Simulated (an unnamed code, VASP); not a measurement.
## Ti in VASP and in the unnamed code

```
CELL_PARAMETERS angstrom
-1.70719 1.70719 1.66654
1.70719 -1.70719 1.66654
1.70719 1.70719 -1.66654
ATOMIC_POSITIONS crystal
Ti 0.00000 0.00000 0.00000
```

Change from the starting cell: strain +0.050 along x and y, +0.025 along z, atoms carried along.

Alike in both runs: task single point; functional r2SCAN; k mesh 26 × 26 × 26; occupations gaussian, width 0.15 eV; no spin polarisation.

|  | VASP | unnamed code |
| --- | --- | --- |
| version | VASP 6.6.1 | unnamed code |
| potentials or method | VASP PAW PBE potentials, release 64 (Ti_sv) | scalar-relativistic, plane waves, PAW |
| plane-wave cutoff (eV) | 520 | 500 |
| valence electrons in the cell | 12 | 12 |

|  | VASP | unnamed code | unnamed code less VASP |
| --- | --- | --- | --- |
| gap on the k mesh at the Fermi level (eV) | none | none | - |
| pressure (GPa) | -10.8 | -10.9 | -0.15 |
| traceless stress, the component that is largest in VASP (GPa) | -0.75 | -0.75 | +0.007 |

VASP's potentials were made for PBE, not for r2SCAN. A gap of «none» marks a metal or a gap that the smearing closes. The functional is the same, so the differences come from potentials, cutoffs and numerics.

How long it took:

|  | VASP | unnamed code |
| --- | --- | --- |
| wall time | not given | 14 s |
| run on | 1 core | 2 threads |
| processor | Intel Xeon Platinum 8488C (Sapphire Rapids) | Intel Xeon Platinum 8488C (Sapphire Rapids) |
| launch command | `mpirun -np 1 vasp_std > vasp.out` | `dft run input.yaml --threads 2 --pin off --max-ram 5120MiB --backend cpu --events-out ev --progress --plain --runs-dir out` |

Each run was timed once on a shared host, so it is rough. A run may also have computed things that aren't shown. The unnamed code was a development build. These times show the scale of the cost.
